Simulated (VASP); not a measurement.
# Ge (I4/mmm) in VASP: notebook

The runs below take Ge through single point, with PBE.

Everything below comes from runs of VASP 6.6.1. Logs are shortened: lines on timing, memory, paths and dates and some standing lists are left out, and cuts for length are marked.

### Step 1. The cell of the first run

Symmetry: I4/mmm, No. 139, tetragonal system. Conventional cell: a = 3.217 Å, b = 3.217 Å, c = 3.746 Å, α = 90.00°, β = 90.00°, γ = 90.00°. Ge (site symmetry 4/mmm) has 14 Ge at 2.95 to 3.75 Å within 3.9 Å.

### Step 2. Single point, PBE

The input, INCAR:

```
SYSTEM = Ge
PREC = Accurate ; ENCUT = 500
EDIFF = 1E-6 ; ISMEAR = 0
SIGMA = 0.023 ; LREAL = .FALSE.
LASPH = .TRUE. ; NELM = 120
ALGO = Normal ; ISIF = 2
LWAVE = .FALSE. ; LCHARG = .FALSE.
GGA = PE ; NBANDS = 13
GGA_COMPAT = .FALSE.
```

The input, KPOINTS:

```
regular mesh
0
G
  12 12 12
  0 0 0
```

The input, POSCAR:

```
Ge
1.0
   -1.6084200000      1.6084200000      1.8731800000
    1.6084200000     -1.6084200000      1.8731800000
    1.6084200000      1.6084200000     -1.8731800000
Ge
1
Direct
    0.5000000000      0.5000000000      0.0000000000
```

Potentials or basis: VASP PAW PBE potentials, release 64 (Ge_d).

Started as:

```console
$ cat potpaw_PBE.64/Ge_d/POTCAR > POTCAR
$ mpirun -np 1 vasp_std > vasp.out
```

OUTCAR:

```text
SYSTEM = Ge
   PREC = Accurate
   ENCUT = 500
   EDIFF = 1E-6
   ISMEAR = 0
   LREAL = .FALSE.
   LASPH = .TRUE.
   NELM = 120
   ISIF = 2
   GGA = PE

 ion  position               nearest neighbor table
   1  0.500  0.500  0.000-

  LATTYP: Found a body centered tetragonal cell.
 ALAT       =     3.2168400000
 C/A-ratio  =     1.1646087465

  Lattice vectors:

 A1 = (  -1.6084200000,   1.6084200000,   1.8731800000)
 A2 = (   1.6084200000,  -1.6084200000,   1.8731800000)
 A3 = (   1.6084200000,   1.6084200000,  -1.8731800000)

Analysis of symmetry for initial positions (statically):
=====================================================================
 Subroutine PRICEL returns:
 Original cell was already a primitive cell.

 Routine SETGRP: Setting up the symmetry group for a
 body centered tetragonal supercell.

 Subroutine GETGRP returns: Found 16 space group operations
 (whereof 16 operations were pure point group operations)
 out of a pool of 16 trial point group operations.

The static configuration has the point symmetry D_4h.

Analysis of symmetry for dynamics (positions and initial velocities):
=====================================================================
 Subroutine PRICEL returns:
 Original cell was already a primitive cell.

 Routine SETGRP: Setting up the symmetry group for a
 body centered tetragonal supercell.

 Subroutine GETGRP returns: Found 16 space group operations
 (whereof 16 operations were pure point group operations)
 out of a pool of 16 trial point group operations.

The dynamic configuration has the point symmetry D_4h.

 Subroutine INISYM returns: Found 16 space group operations
 (whereof 16 operations are pure point group operations),
 and found     1 'primitive' translations

----------------------------------------------------------------------------------------

                                     Primitive cell

  volume of cell :      19.3838

  direct lattice vectors                    reciprocal lattice vectors
    -1.608420000  1.608420000  1.873180000     0.000000000  0.310864078  0.266925763
     1.608420000 -1.608420000  1.873180000     0.310864078  0.000000000  0.266925763
     1.608420000  1.608420000 -1.873180000     0.310864078  0.310864078  0.000000000

  length of vectors
     2.946664743  2.946664743  2.946664743     0.409738743  0.409738743  0.439628195

  position of ions in fractional coordinates (direct lattice)
     0.500000000  0.500000000  0.000000000

  ion indices of the primitive-cell ions
   primitive index   ion index
                 1           1

----------------------------------------------------------------------------------------

 KPOINTS: regular mesh

Automatic generation of k-mesh.
 Grid dimensions read from file:
 generate k-points for:   12   12   12

 Generating k-lattice:

  Cartesian coordinates                     Fractional coordinates (reciprocal lattice)
     0.000000000  0.025905340  0.022243814     0.083333333  0.000000000  0.000000000
     0.025905340  0.000000000  0.022243814     0.000000000  0.083333333  0.000000000
     0.025905340  0.025905340  0.000000000     0.000000000  0.000000000  0.083333333

  Length of vectors
     0.034144895  0.034144895  0.036635683

  Shift w.r.t. Gamma in fractional coordinates (k-lattice)
     0.000000000  0.000000000  0.000000000

 Subroutine IBZKPT returns following result:
 ===========================================

 Found    163 irreducible k-points:

 Following reciprocal coordinates:
            Coordinates               Weight
  0.000000  0.000000  0.000000      1.000000
  0.083333  0.000000 -0.000000      8.000000
  0.166667  0.000000  0.000000      8.000000
  0.250000 -0.000000  0.000000      8.000000
  0.333333 -0.000000  0.000000      8.000000
  0.416667 -0.000000  0.000000      8.000000
[... 16 lines left out ...]
  0.500000  0.166667  0.000000     16.000000
 -0.416667  0.166667 -0.000000     16.000000
 [... further k-points ...]
   k-points           NKPTS =    163   k-points in BZ     NKDIM =    163   number of bands    NBANDS=     13
   number of dos      NEDOS =    301   number of ions     NIONS =      1
   total plane-waves  NPLWV =  13824
   dimension x,y,z NGX =    24 NGY =   24 NGZ =   24
   dimension x,y,z NGXF=    48 NGYF=   48 NGZF=   48
   ions per type =               1
   NGX,Y,Z   is equivalent  to a cutoff of  13.54, 13.54, 13.54 a.u.
   NGXF,Y,Z  is equivalent  to a cutoff of  27.08, 27.08, 27.08 a.u.
 SYSTEM =  Ge
   PREC   = accura    normal or accurate (medium, high low for compatibility)
   ISTART =      0    job   : 0-new  1-cont  2-samecut
   ICHARG =      2    charge: 1-file 2-atom 10-const
   ISPIN  =      1    spin polarized calculation?
   LNONCOLLINEAR =      F non collinear calculations
   LSORBIT =      F    spin-orbit coupling
   LASPH  =      T    aspherical Exc in radial PAW
   ENCUT  =  500.0 eV  36.75 Ry    6.06 a.u.   5.37  5.37  5.37*2*pi/ulx,y,z
   NELM   =    120;   NELMIN=  2; NELMDL= -5     # of ELM steps
   EDIFF  = 0.1E-05   stopping-criterion for ELM
   LREAL  =      F    real-space projection
   EDIFFG = 0.1E-04   stopping-criterion for IOM
   NSW    =      0    number of steps for IOM
   IBRION =     -1    ionic relax: 0-MD 1-quasi-New 2-CG
   NFREE  =      0    steps in history (QN), initial steepest desc. (CG)
   ISIF   =      2    stress and relaxation
   ISYM   =      2    0-nonsym 1-usesym 2-fastsym
   POTIM  = 0.5000    time-step for ionic-motion
   TEBEG  =    0.0;   TEEND  =   0.0 temperature during run
   PSTRESS=    0.0 pullay stress
   NELECT =      14.0000    total number of electrons
   NUPDOWN=      -1.0000    fix difference up-down
   EMIN   =  10.00;   EMAX   =-10.00  energy-range for DOS
   EFERMI =   0.00;   METHOD = LEGACY
   ISMEAR =     0;   SIGMA  =   0.02  broadening in eV -4-tet -1-fermi 0-gaus
   EFERMI_NEDOS =   21; number of points for ismear=-14 and -15
   IALGO  =     38    algorithm
   IMIX   =      4    mixing-type and parameters
     AMIX     =   0.40;   BMIX     =  1.00
     AMIX_MAG =   1.60;   BMIX_MAG =  1.00
  volume/ion in A,a.u.               =      19.38       130.81
  Fermi-wavevector in a.u.,A,eV,Ry     =   1.468829  2.775685 29.354024  2.157460
  Thomas-Fermi vector in A             =   2.584280
   LORBIT       =      0    0 simple, 1 ext, 2 COOP (PROOUT), +10 PAW based schemes
   GGA     = PE    functional components
   LHFCALC =     F    Hartree Fock is set to
   AEXX    =    0.0000 exact exchange contribution
   IVDW    =     0    specifies the selected vdW correction
   LEPSILON=     F    determine dielectric tensor
   LRPA    =     F    only Hartree local field effects (RPA)
 non-spin polarized calculation
 Gauss-broadening in eV      SIGMA  =   0.02
  energy-cutoff  :      500.00
  volume of cell :       19.38
 maximum number of plane-waves:       515
 NGX is ok and might be reduce to    24

 number of electron      13.9999999 magnetization

 Free energy of the ion-electron system (eV)
  ---------------------------------------------------
  ext. energy  EPLUGINS =         0.00000000
  ---------------------------------------------------
  free energy    TOTEN  =        -4.18338029 eV

  energy without entropy =       -4.18329997  energy(sigma->0) =       -4.18334013

 E-fermi :   6.5994     XC(G=0): -11.1611

 val. band max:        6.5939376712   @ k =  -0.3333   0.3333   0.1667
 cond. band min:       6.6235724501   @ k =   0.3333   0.3333   0.1667
 fundamental gap:      0.0296347789
 Fermi energy:         6.5993994788

 k-point     1 :       0.0000    0.0000    0.0000
  band No.  band energies     occupation
      1     -18.2211      2.00000
      2     -18.2211      2.00000
      3     -18.2026      2.00000
      4     -18.1691      2.00000
      5     -18.1318      2.00000
      6      -6.4373      2.00000
      7      15.1096      0.00000
      8      15.4109      0.00000
      9      15.4109      0.00000
     10      20.4283      0.00000
     11      20.4283      0.00000
     12      21.8064      0.00000
     13      22.0380      0.00000

 k-point     2 :       0.0833    0.0000   -0.0000
  band No.  band energies     occupation
      1     -18.2184      2.00000
      2     -18.2182      2.00000
      3     -18.1997      2.00000
      4     -18.1694      2.00000
      5     -18.1333      2.00000
      6      -6.2648      2.00000
      7      13.7555      0.00000
      8      14.9265      0.00000
      9      15.1395      0.00000
     10      19.8220      0.00000
     11      20.6845      0.00000
     12      21.4797      0.00000
     13      22.8692      0.00000

 k-point     3 :       0.1667    0.0000    0.0000
  band No.  band energies     occupation
      1     -18.2183      2.00000
      2     -18.2123      2.00000
      3     -18.1841      2.00000
      4     -18.1698      2.00000
      5     -18.1367      2.00000
      6      -5.7478      2.00000
      7      10.8617      0.00000
      8      13.9557      0.00000
      9      14.8416      0.00000
     10      18.9189      0.00000
     11      19.9326      0.00000
     12      21.6603      0.00000
     13      22.6063      0.00000

 k-point     4 :       0.2500   -0.0000    0.0000
  band No.  band energies     occupation
      1     -18.2232      2.00000
      2     -18.2074      2.00000
      3     -18.1693      2.00000
      4     -18.1577      2.00000
      5     -18.1396      2.00000
      6      -4.8893      2.00000
      7       7.8401      0.00000
      8      13.0042      0.00000
      9      14.4795      0.00000
     10      18.1408      0.00000
     11      18.8174      0.00000
     12      21.1639      0.00000
     13      23.7716      0.00000

 k-point     5 :       0.3333   -0.0000    0.0000
  band No.  band energies     occupation
      1     -18.2289      2.00000
      2     -18.2073      2.00000
      3     -18.1680      2.00000
      4     -18.1390      2.00000
      5     -18.1303      2.00000
      6      -3.7042      2.00000
      7       5.0279      2.00000
      8      12.2599      0.00000
      9      14.1554      0.00000
     10      17.4696      0.00000
     11      17.9581      0.00000
     12      21.2270      0.00000
     13      25.1667      0.00000
[... 257 lines left out ...]
 k-point    22 :       0.4167    0.1667    0.0000
  band No.  band energies     occupation
      1     -18.2277      2.00000
      2     -18.1973      2.00000
      3     -18.1620      2.00000
      4     -18.1412      2.00000
      5     -18.1152      2.00000
      6      -0.7545      2.00000
      7       1.8367      2.00000
      8       8.1633      0.00000
      9      12.2153      0.00000
     10      18.1960      0.00000
     11      19.7517      0.00000
     12      23.1045      0.00000
     13      26.1499      0.00000

 k-point    23 :       0.5000    0.1667    0.0000
  band No.  band energies     occupation
      1     -18.2288      2.00000
      2     -18.1973      2.00000
      3     -18.1622      2.00000
      4     -18.1433      2.00000
      5     -18.1155      2.00000
      6      -1.5075      2.00000
      7       2.8009      2.00000
      8       8.5623      0.00000
      9      12.0155      0.00000
     10      17.6252      0.00000
     11      19.6208      0.00000
     12      23.0025      0.00000
     13      27.0548      0.00000

 k-point    24 :      -0.4167    0.1667   -0.0000
  band No.  band energies     occupation
      1     -18.2284      2.00000
      2     -18.2008      2.00000
      3     -18.1623      2.00000
      4     -18.1462      2.00000
      5     -18.1226      2.00000
      6      -2.9434      2.00000
      7       5.0641      2.00000
      8       9.3255      0.00000
      9      12.0694      0.00000
     10      17.0856      0.00000
     11      19.9425      0.00000
     12      22.9234      0.00000
     13      24.6328      0.00000

 [... further k-points ...]

------------------------ aborting loop because EDIFF is reached ----------------------------------------

  FORCE on cell =-STRESS in cart. coord.  units (eV):
  Direction    XX          YY          ZZ          XY          YZ          ZX
  --------------------------------------------------------------------------------------
  -------------------------------------------------------------------------------------
  Total        0.0432476      0.0432476      0.1591896      0.0000000      0.0000000      0.0000000
  in kB        3.5746567      3.5746567     13.1579071      0.0000000      0.0000000      0.0000000
  external PRESSURE =       6.7690735 kB  Pullay stress =       0.0000000 kB

 VOLUME and BASIS-vectors are now :
 -----------------------------------------------------------------------------
  energy-cutoff  :      500.00
  volume of cell :       19.38
      direct lattice vectors                 reciprocal lattice vectors
    -1.608420000  1.608420000  1.873180000     0.000000000  0.310864078  0.266925763
     1.608420000 -1.608420000  1.873180000     0.310864078  0.000000000  0.266925763
     1.608420000  1.608420000 -1.873180000     0.310864078  0.310864078  0.000000000

 POSITION                                       TOTAL-FORCE (eV/Angst)
 -----------------------------------------------------------------------------------
      0.00000      0.00000      1.87318        -0.000000     -0.000000     -0.000000
 -----------------------------------------------------------------------------------
    total drift:                               -0.000000      0.000000      0.000000

  FREE ENERGIE OF THE ION-ELECTRON SYSTEM (eV)
  ---------------------------------------------------
  free  energy   TOTEN  =        -4.1833802941 eV

  energy  without entropy=       -4.1832999673  energy(sigma->0) =       -4.18334013
```

It took 18 s on 1 thread of Intel Xeon 8481C, shared host; peak memory 0.16 GiB.

What came out:

| Quantity | Value |
| --- | --- |
| Free energy | -4.1834 eV |
| Pressure | 0.7 GPa |
| Band gap on the k mesh | zero (bands 7 and 8 overlap by 11.31 eV) |

### Step 3. Single point, PBE

The input, INCAR:

```
ALGO = Normal
EDIFF = 1E-6
ENCUT = 500
GGA = PE
GGA_COMPAT = False
ISIF = 2
ISMEAR = 0
LASPH = True
LCHARG = True
LELF = True
LREAL = False
LVHAR = True
LWAVE = False
NBANDS = 13
NELM = 120
PREC = Accurate
SIGMA = 0.020999999999999998
```

The input, KPOINTS:

```
k-points
0
Gamma
  12 12 12
```

POSCAR is that of step 2.

Potentials or basis: VASP PAW PBE potentials, release 64 (Ge_d).

Started as:

```console
$ cat potpaw_PBE.64/Ge_d/POTCAR > POTCAR
$ mpirun -np 1 vasp_std > vasp.out
```

Wall time 19 s (1 thread of Intel Xeon 8481C, shared host); peak memory 0.16 GiB.

It converged, with:

```yaml
Free_energy: -4.1834 eV
Pressure: 0.7 GPa
Band_gap_on_the_k_mesh: zero (bands 7 and 8 overlap by 11.31 eV)
```

Stress tensor (GPa, compression positive):
```
0.36 0.00 0.00
0.00 0.36 0.00
0.00 0.00 1.32
```

Levels at points of the mesh, in eV from the Fermi level:
| k point | band 5 | band 6 | band 7 | band 8 | band 9 | band 10 |
| --- | --- | --- | --- | --- | --- | --- |
| (0.00, 0.00, 0.00) | -24.73 | -13.04 | 8.51 | 8.81 | 8.81 | 13.83 |
| (0.50, 0.00, 0.00) | -24.70 | -7.81 | -5.40 | 5.04 | 7.27 | 10.25 |
| (0.50, 0.50, 0.00) | -24.69 | -6.74 | -4.86 | 3.09 | 4.57 | 7.68 |
| (0.50, 0.50, 0.50) | -24.70 | -3.62 | -2.49 | 0.69 | 0.69 | 4.42 |

The gap in the log of VASP goes by the Fermi energy; the results here count the filled bands.